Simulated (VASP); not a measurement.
# TaAs (I4_1md) in VASP: a series of runs

Runs on TaAs. Level: PBE. Tasks: single point.

Everything below comes from runs of VASP 6.6.1. Logs are shortened: lines on timing, memory, paths and dates and some standing lists are left out, and cuts for length are marked.

### 1 The cell of the first run

It takes space group I4_1md (No. 109, tetragonal). Conventional cell: a = 3.424 Å, b = 3.424 Å, c = 11.520 Å, α = 90.00°, β = 90.00°, γ = 90.00°. Ta (site symmetry 2mm) has 6 As at 2.59 to 2.60 Å and 8 Ta at 3.35 to 3.42 Å within 3.5 Å. Within 3.5 Å of As (site symmetry 2mm) lie 6 Ta at 2.59 to 2.60 Å and 8 As at 3.35 to 3.42 Å.

### 2 Single point, PBE (16.89 Å³/atom)

File INCAR:

```
PREC     = Accurate       # precision mode
ENCUT    = 520            # plane-wave cutoff, eV
EDIFF    = 1E-7           # SCF threshold, eV
ISMEAR   = 0              # smearing method
SIGMA    = 0.05           # smearing width, eV
LREAL    = F              # projectors in reciprocal space
LASPH    = T              # aspherical terms in the spheres
NELM     = 80             # most SCF steps
ALGO     = Normal         # electronic algorithm
ISIF     = 2              # what is computed and relaxed
LWAVE    = F              # write WAVECAR
LCHARG   = F              # write CHGCAR
GGA      = PE             # functional
NBANDS   = 24             # bands
```

File KPOINTS:

```
Automatic mesh
0
Gamma
  16 16 16
```

File POSCAR:

```
TaAs
1.0
   -1.7122113814      1.7122113814      5.7600247517
    1.7122113814     -1.7122113814      5.7600247517
    1.7122113814      1.7122113814     -5.7600247517
Ta As
2 2
Direct
    0.5004580841      1.0004580841      0.5000000000
    0.7504580841      0.7504580841      0.0000000000
    0.0821413359      0.5821413359      0.5000000000
    0.3321413359      0.3321413359      0.0000000000
```

Potentials or basis: VASP PAW PBE potentials, release 64 (Ta_pv, As).

The run is started by

```sh
cat potpaw_PBE.64/Ta_pv/POTCAR potpaw_PBE.64/As/POTCAR > POTCAR
mpirun -np 1 vasp_std > vasp.out
```

OUTCAR:

```text
PREC = Accurate
   ENCUT = 520
   EDIFF = 1E-7
   ISMEAR = 0
   LREAL = F
   LASPH = T
   NELM = 80
   ISIF = 2
   GGA = PE

 ion  position               nearest neighbor table
   1  0.500  0.000  0.500-   4 2.59   4 2.59   3 2.60   3 2.60   3 2.60   3 2.60   2 3.35   2 3.35
                             2 3.35   2 3.35
   2  0.750  0.750  0.000-   3 2.59   3 2.59   4 2.60   4 2.60   4 2.60   4 2.60   1 3.35   1 3.35
                             1 3.35   1 3.35
   3  0.082  0.582  0.500-   2 2.59   2 2.59   1 2.60   1 2.60   1 2.60   1 2.60
   4  0.332  0.332  0.000-   1 2.59   1 2.59   2 2.60   2 2.60   2 2.60   2 2.60

  LATTYP: Found a body centered tetragonal cell.
 ALAT       =     3.4244227628
 C/A-ratio  =     3.3640850740

  Lattice vectors:

 A1 = (  -1.7122113814,   1.7122113814,   5.7600247517)
 A2 = (   1.7122113814,  -1.7122113814,   5.7600247517)
 A3 = (   1.7122113814,   1.7122113814,  -5.7600247517)

Analysis of symmetry for initial positions (statically):
=====================================================================
 Subroutine PRICEL returns:
 Original cell was already a primitive cell.

 Routine SETGRP: Setting up the symmetry group for a
 body centered tetragonal supercell.

 Subroutine GETGRP returns: Found  8 space group operations
 (whereof  4 operations were pure point group operations)
 out of a pool of 16 trial point group operations.

The static configuration has the point symmetry C_2v.
 The point group associated with its full space group is C_4v.

Analysis of symmetry for dynamics (positions and initial velocities):
=====================================================================
 Subroutine PRICEL returns:
 Original cell was already a primitive cell.

 Routine SETGRP: Setting up the symmetry group for a
 body centered tetragonal supercell.

 Subroutine GETGRP returns: Found  8 space group operations
 (whereof  4 operations were pure point group operations)
 out of a pool of 16 trial point group operations.

The dynamic configuration has the point symmetry C_2v.
 The point group associated with its full space group is C_4v.

 Subroutine INISYM returns: Found  8 space group operations
 (whereof  4 operations are pure point group operations),
 and found     1 'primitive' translations

----------------------------------------------------------------------------------------

                                     Primitive cell

  volume of cell :      67.5459

  direct lattice vectors                    reciprocal lattice vectors
    -1.712211381  1.712211381  5.760024752     0.000000000  0.292020019  0.086805183
     1.712211381 -1.712211381  5.760024752     0.292020019  0.000000000  0.086805183
     1.712211381  1.712211381 -5.760024752     0.292020019  0.292020019  0.000000000

  length of vectors
     6.248297430  6.248297430  6.248297430     0.304648701  0.304648701  0.412978671

  position of ions in fractional coordinates (direct lattice)
     0.500458084  0.000458084  0.500000000
     0.750458084  0.750458084  0.000000000
     0.082141336  0.582141336  0.500000000
     0.332141336  0.332141336  0.000000000

  ion indices of the primitive-cell ions
   primitive index   ion index
                 1           1
                 2           2
                 3           3
                 4           4

----------------------------------------------------------------------------------------

 KPOINTS: Automatic mesh

Automatic generation of k-mesh.
 Grid dimensions read from file:
 generate k-points for:   16   16   16

 Generating k-lattice:

  Cartesian coordinates                     Fractional coordinates (reciprocal lattice)
     0.000000000  0.018251251  0.005425324     0.062500000  0.000000000  0.000000000
     0.018251251  0.000000000  0.005425324     0.000000000  0.062500000  0.000000000
     0.018251251  0.018251251  0.000000000     0.000000000  0.000000000  0.062500000

  Length of vectors
     0.019040544  0.019040544  0.025811167

  Shift w.r.t. Gamma in fractional coordinates (k-lattice)
     0.000000000  0.000000000  0.000000000

 Subroutine IBZKPT returns following result:
 ===========================================

 Found    349 irreducible k-points:

 Following reciprocal coordinates:
            Coordinates               Weight
  0.000000  0.000000  0.000000      1.000000
  0.062500  0.000000  0.000000      8.000000
  0.125000  0.000000  0.000000      8.000000
  0.187500  0.000000  0.000000      8.000000
  0.250000  0.000000  0.000000      8.000000
  0.312500  0.000000  0.000000      8.000000
[... 16 lines left out ...]
 -0.125000  0.062500  0.000000     16.000000
 -0.062500  0.062500  0.000000      4.000000
 [... further k-points ...]
   k-points           NKPTS =    349   k-points in BZ     NKDIM =    349   number of bands    NBANDS=     24
   number of dos      NEDOS =    301   number of ions     NIONS =      4
   total plane-waves  NPLWV = 110592
   dimension x,y,z NGX =    48 NGY =   48 NGZ =   48
   dimension x,y,z NGXF=    96 NGYF=   96 NGZF=   96
   ions per type =               2   2
   NGX,Y,Z   is equivalent  to a cutoff of  12.77, 12.77, 12.77 a.u.
   NGXF,Y,Z  is equivalent  to a cutoff of  25.54, 25.54, 25.54 a.u.
 SYSTEM =  unknown system
   PREC   = accura    normal or accurate (medium, high low for compatibility)
   ISTART =      0    job   : 0-new  1-cont  2-samecut
   ICHARG =      2    charge: 1-file 2-atom 10-const
   ISPIN  =      1    spin polarized calculation?
   LNONCOLLINEAR =      F non collinear calculations
   LSORBIT =      F    spin-orbit coupling
   LASPH  =      T    aspherical Exc in radial PAW
   ENCUT  =  520.0 eV  38.22 Ry    6.18 a.u.  11.62 11.62 11.62*2*pi/ulx,y,z
   NELM   =     80;   NELMIN=  2; NELMDL= -5     # of ELM steps
   EDIFF  = 0.1E-06   stopping-criterion for ELM
   LREAL  =      F    real-space projection
   EDIFFG = 0.1E-05   stopping-criterion for IOM
   NSW    =      0    number of steps for IOM
   IBRION =     -1    ionic relax: 0-MD 1-quasi-New 2-CG
   NFREE  =      0    steps in history (QN), initial steepest desc. (CG)
   ISIF   =      2    stress and relaxation
   ISYM   =      2    0-nonsym 1-usesym 2-fastsym
   POTIM  = 0.5000    time-step for ionic-motion
   TEBEG  =    0.0;   TEEND  =   0.0 temperature during run
   PSTRESS=    0.0 pullay stress
   NELECT =      32.0000    total number of electrons
   NUPDOWN=      -1.0000    fix difference up-down
   EMIN   =  10.00;   EMAX   =-10.00  energy-range for DOS
   EFERMI =   0.00;   METHOD = LEGACY
   ISMEAR =     0;   SIGMA  =   0.05  broadening in eV -4-tet -1-fermi 0-gaus
   EFERMI_NEDOS =   21; number of points for ismear=-14 and -15
   IALGO  =     38    algorithm
   IMIX   =      4    mixing-type and parameters
     AMIX     =   0.40;   BMIX     =  1.00
     AMIX_MAG =   1.60;   BMIX_MAG =  1.00
  volume/ion in A,a.u.               =      16.89       113.96
  Fermi-wavevector in a.u.,A,eV,Ry     =   1.276219  2.411704 22.160276  1.628734
  Thomas-Fermi vector in A             =   2.408887
   LORBIT       =      0    0 simple, 1 ext, 2 COOP (PROOUT), +10 PAW based schemes
   GGA     = PE    functional components
   LHFCALC =     F    Hartree Fock is set to
   AEXX    =    0.0000 exact exchange contribution
   IVDW    =     0    specifies the selected vdW correction
   LEPSILON=     F    determine dielectric tensor
   LRPA    =     F    only Hartree local field effects (RPA)
 non-spin polarized calculation
 Gauss-broadening in eV      SIGMA  =   0.05
  energy-cutoff  :      520.00
  volume of cell :       67.55
 maximum number of plane-waves:      1841
   NGX = 23   NGY = 23   NGZ = 23

 number of electron      32.0000000 magnetization

 Free energy of the ion-electron system (eV)
  ---------------------------------------------------
  ext. energy  EPLUGINS =         0.00000000
  ---------------------------------------------------
  free energy    TOTEN  =       -35.04257071 eV

  energy without entropy =      -35.04212254  energy(sigma->0) =      -35.04234663

 E-fermi :   7.2680     XC(G=0): -12.0560

 val. band max:        7.2607551416   @ k =  -0.1875   0.3125   0.1875
 cond. band min:       7.2681015407   @ k =  -0.1250  -0.4375   0.1250
 fundamental gap:      0.0073463991
 Fermi energy:         7.2679511761

 k-point     1 :       0.0000    0.0000    0.0000
  band No.  band energies     occupation
      1     -27.6531      2.00000
      2     -27.6012      2.00000
      3     -27.6012      2.00000
      4     -27.4430      2.00000
      5     -27.4430      2.00000
      6     -27.3750      2.00000
[... 16 lines left out ...]
     23      11.4826      0.00000
     24      11.4826      0.00000

 k-point     2 :       0.0625    0.0000    0.0000
  band No.  band energies     occupation
      1     -27.6513      2.00000
      2     -27.6072      2.00000
      3     -27.6005      2.00000
      4     -27.4495      2.00000
      5     -27.4422      2.00000
      6     -27.3758      2.00000
[... 16 lines left out ...]
     23      11.1760      0.00000
     24      11.6806      0.00000

 k-point     3 :       0.1250    0.0000    0.0000
  band No.  band energies     occupation
      1     -27.6499      2.00000
      2     -27.6206      2.00000
      3     -27.5988      2.00000
      4     -27.4675      2.00000
      5     -27.4400      2.00000
      6     -27.3783      2.00000
[... 16 lines left out ...]
     23      11.3876      0.00000
     24      12.1890      0.00000

 k-point     4 :       0.1875    0.0000    0.0000
  band No.  band energies     occupation
      1     -27.6672      2.00000
      2     -27.6209      2.00000
      3     -27.5961      2.00000
      4     -27.4934      2.00000
      5     -27.4367      2.00000
      6     -27.3833      2.00000
[... 16 lines left out ...]
     23      11.7386      0.00000
     24      12.8423      0.00000

 k-point     5 :       0.2500    0.0000    0.0000
  band No.  band energies     occupation
      1     -27.6993      2.00000
      2     -27.6097      2.00000
      3     -27.5930      2.00000
      4     -27.5217      2.00000
      5     -27.4328      2.00000
      6     -27.3906      2.00000
[... 16 lines left out ...]
     23      12.0048      0.00000
     24      13.5046      0.00000

 k-point     6 :       0.3125    0.0000    0.0000
  band No.  band energies     occupation
      1     -27.7330      2.00000
      2     -27.6006      2.00000
      3     -27.5898      2.00000
      4     -27.5440      2.00000
      5     -27.4289      2.00000
      6     -27.3999      2.00000
[... 16 lines left out ...]
     23      11.9885      0.00000
     24      13.6842      0.00000
[... 379 lines left out ...]
 k-point    21 :      -0.2500    0.0625    0.0000
  band No.  band energies     occupation
      1     -27.6983      2.00000
      2     -27.6136      2.00000
      3     -27.5966      2.00000
      4     -27.5217      2.00000
      5     -27.4394      2.00000
      6     -27.3866      2.00000
[... 16 lines left out ...]
     23      12.2492      0.00000
     24      13.0985      0.00000

 k-point    22 :      -0.1875    0.0625   -0.0000
  band No.  band energies     occupation
      1     -27.6666      2.00000
      2     -27.6231      2.00000
      3     -27.6009      2.00000
      4     -27.4930      2.00000
      5     -27.4433      2.00000
      6     -27.3801      2.00000
[... 16 lines left out ...]
     23      11.9907      0.00000
     24      12.4892      0.00000

 k-point    23 :      -0.1250    0.0625    0.0000
  band No.  band energies     occupation
      1     -27.6500      2.00000
      2     -27.6209      2.00000
      3     -27.6040      2.00000
      4     -27.4670      2.00000
      5     -27.4465      2.00000
      6     -27.3764      2.00000
[... 16 lines left out ...]
     23      11.5945      0.00000
     24      11.8897      0.00000

 k-point    24 :      -0.0625    0.0625    0.0000
  band No.  band energies     occupation
      1     -27.6507      2.00000
      2     -27.6079      2.00000
      3     -27.6051      2.00000
      4     -27.4496      2.00000
      5     -27.4480      2.00000
      6     -27.3751      2.00000
[... 16 lines left out ...]
     23      11.3203      0.00000
     24      11.4415      0.00000

 [... further k-points ...]

------------------------ aborting loop because EDIFF is reached ----------------------------------------

  FORCE on cell =-STRESS in cart. coord.  units (eV):
  Direction    XX          YY          ZZ          XY          YZ          ZX
  --------------------------------------------------------------------------------------
  -------------------------------------------------------------------------------------
  Total        3.5170487      3.5170487      3.4622500      0.0000000      0.0000000      0.0000000
  in kB       83.4237797     83.4237797     82.1239656      0.0000000      0.0000000      0.0000000
  external PRESSURE =      82.9905083 kB  Pullay stress =       0.0000000 kB

 VOLUME and BASIS-vectors are now :
 -----------------------------------------------------------------------------
  energy-cutoff  :      520.00
  volume of cell :       67.55
      direct lattice vectors                 reciprocal lattice vectors
    -1.712211381  1.712211381  5.760024752     0.000000000  0.292020019  0.086805183
     1.712211381 -1.712211381  5.760024752     0.292020019  0.000000000  0.086805183
     1.712211381  1.712211381 -5.760024752     0.292020019  0.292020019  0.000000000

 POSITION                                       TOTAL-FORCE (eV/Angst)
 -----------------------------------------------------------------------------------
      0.00000      1.71221      0.00528         0.000000      0.000000      0.002764
      0.00000      0.00000      8.64531        -0.000000     -0.000000      0.002764
      1.71221      0.00000      0.94627        -0.000000      0.000000     -0.002764
      0.00000      0.00000      3.82628         0.000000     -0.000000     -0.002764
 -----------------------------------------------------------------------------------
    total drift:                               -0.000000     -0.000000      0.000276

  FREE ENERGIE OF THE ION-ELECTRON SYSTEM (eV)
  ---------------------------------------------------
  free  energy   TOTEN  =       -35.0425707092 eV

  energy  without entropy=      -35.0421225418  energy(sigma->0) =      -35.04234663
```

It took 30 min on 1 thread of Intel Xeon 8259CL, shared host; peak memory 0.72 GiB.

Results:

```
Free energy            : -35.0426 eV
Pressure               : 8.3 GPa
Band gap on the k mesh : zero (bands 16 and 17 overlap by 0.05 eV)
```

Forces on the atoms (eV/Å):
```
Ta   0.000  0.000  0.003
Ta   0.000  0.000  0.003
As   0.000  0.000 -0.003
As   0.000  0.000 -0.003
```

Levels at points of the mesh, in eV from the Fermi level:
| k point | band 14 | band 15 | band 16 | band 17 | band 18 | band 19 |
| --- | --- | --- | --- | --- | --- | --- |
| (0.00, 0.00, 0.00) | -1.96 | -1.67 | -1.67 | 0.89 | 1.62 | 2.48 |
| (0.50, 0.00, 0.00) | -2.31 | -1.60 | -0.20 | 0.11 | 1.44 | 2.37 |
| (0.50, 0.50, 0.00) | -3.21 | -1.17 | -1.17 | 2.88 | 2.88 | 3.19 |
| (0.50, 0.50, 0.50) | -2.91 | -0.95 | -0.95 | 1.23 | 1.23 | 2.43 |

Caveat: the cell stands under pressure; spin-orbit coupling is left out, which moves the levels of the heavy elements.

(Part 1 of 2 ends here.)
